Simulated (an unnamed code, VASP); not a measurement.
# CdHg2Te3: VASP beside the unnamed code

```
Cd Hg Te
1.0
     4.69122    0.00000    0.00000
    -2.34561    4.06271    0.00000
     0.00000    0.00000   23.07999
Cd Hg Te
2 4 6
Direct
  0.33333 0.66667 0.99983
  0.66667 0.33333 0.49983
  0.33333 0.66667 0.33358
  0.33333 0.66667 0.66656
  0.66667 0.33333 0.16656
  0.66667 0.33333 0.83358
  0.33333 0.66667 0.12462
  0.33333 0.66667 0.45881
  0.33333 0.66667 0.79160
  0.66667 0.33333 0.29160
  0.66667 0.33333 0.62462
  0.66667 0.33333 0.95881
```

Alike in both runs: task single point; functional PBE; k mesh 6 × 6 × 1; occupations gaussian, width 0.1 eV; no spin polarisation.

|  | VASP | unnamed code |
| --- | --- | --- |
| version | VASP 6.6.1 | unnamed code |
| potentials or method | VASP PAW PBE potentials, release 64 (Cd, Hg, Te) | scalar-relativistic, plane waves, PAW |
| plane-wave cutoff (eV) | 520 | 420 |
| valence electrons in the cell | 108 | 216 |

|  | VASP | unnamed code | unnamed code less VASP |
| --- | --- | --- | --- |
| gap on the k mesh at the Fermi level (eV) | none | none | - |
| pressure (GPa) | 0.1 | 0.0 | -0.06 |
| rms of the force components (eV/Å) | 0.005 | 0.005 | -0.0005 |

Atom by atom the forces differ by 0.001 eV/Å (rms over components). A gap of «none» marks a metal or a gap that the smearing closes. With one functional, cell and mesh, what is left measures potentials, basis and numerics. VASP's potentials hold 108 valence electrons a cell and the unnamed code's 216, so a difference there can come from the potentials and not from the codes.

Spin-orbit coupling is off throughout.

Run times:

|  | VASP | unnamed code |
| --- | --- | --- |
| wall time | not given | 11 s |
| run on | 1 core | 4 threads |
| processor | Intel Xeon 6975P-C (Granite Rapids) | Arm Neoverse V2 |
| launch command | `mpirun -np 1 vasp_std > vasp.out` | `dft run input.yaml --threads 4 --pin off --max-ram 8192MiB --backend cpu --events-out ev --progress --plain --runs-dir out` |

Each run was timed once on a shared host, so it is rough. A time includes anything else that the run computed. The unnamed code was a development build.
